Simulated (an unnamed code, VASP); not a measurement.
Sr in VASP and in the unnamed code

INCAR

```
SYSTEM = Sr
PREC = Accurate ; ENCUT = 520
EDIFF = 1E-6 ; ISMEAR = 0
SIGMA = 0.05 ; LREAL = .FALSE.
LASPH = .TRUE. ; NELM = 60
ALGO = Normal ; ISIF = 2
LWAVE = .FALSE. ; LCHARG = .FALSE.
NBANDS = 11
```

KPOINTS

```
regular mesh
0
G
  6 6 8
  0 0 0
```

POSCAR

```
Sr
1.0
   10.8103791322      0.0000000000      0.0000000000
   -5.4051895661      9.3620629530      0.0000000000
    0.0000000000      0.0000000000      4.5672807408
Sr
1
Direct
    0.0000000000      0.0000000000      0.0000000000
```

Input for the unnamed code:

```yaml
crystal:
  lattice:
    - [10.8103791322, 0.0, 0.0]
    - [-5.4051895661, 9.362062953, 0.0]
    - [0.0, 0.0, 4.5672807408]
  atoms:
    - { symbol: Sr, position: [0.0, 0.0, 0.0] }
basis:
  ecutwfc: 420
kpoints:
  mp_grid: { grid: [6, 6, 8] }
hamiltonian:
  xc: lda
scf:
  occupations: { method: gaussian, width: 0.05 }
output:
  forces: true
  stress: true
  eigenvalues: true
```

Alike in both runs: task single point; functional LDA; k mesh 6 × 6 × 8; occupations gaussian, width 0.05 eV; no spin polarisation.

|  | VASP | unnamed code |
| --- | --- | --- |
| version | VASP 6.6.1 | unnamed code |
| potentials or method | VASP PAW LDA potentials, release 64 (Sr_sv) | scalar-relativistic, plane waves, PAW |
| plane-wave cutoff (eV) | 520 | 420 |
| valence electrons in the cell | 10 | 10 |

```tsv
	VASP	unnamed code	unnamed code less VASP
gap on the k mesh at the Fermi level (eV)	0.50	0.49	-0.005
least direct gap on the mesh (eV)	0.51	0.51	-0.005
pressure (GPa)	0.0	0.0	0.00
traceless stress, the component that is largest in VASP (GPa)	-0.07	-0.07	-0.001
```

LDA's correlation is that of Perdew and Zunger in VASP and of Perdew and Wang (1992) in the unnamed code.

How long it took:

|  | VASP | unnamed code |
| --- | --- | --- |
| wall time | not given | 4.5 s |
| run on | 1 core | 1 thread |
| processor | Intel Xeon Platinum 8559C (Emerald Rapids) | not recorded |
| launch command | `mpirun -np 1 vasp_std > vasp.out` | `dft run input.yaml --threads 1 --pin off --max-ram 1228MiB --backend cpu --events-out ev --progress --plain --runs-dir out` |

Each run was timed once on a host shared with other jobs, which can slow it. A run may also have computed things that aren't shown. The unnamed code was a development build.
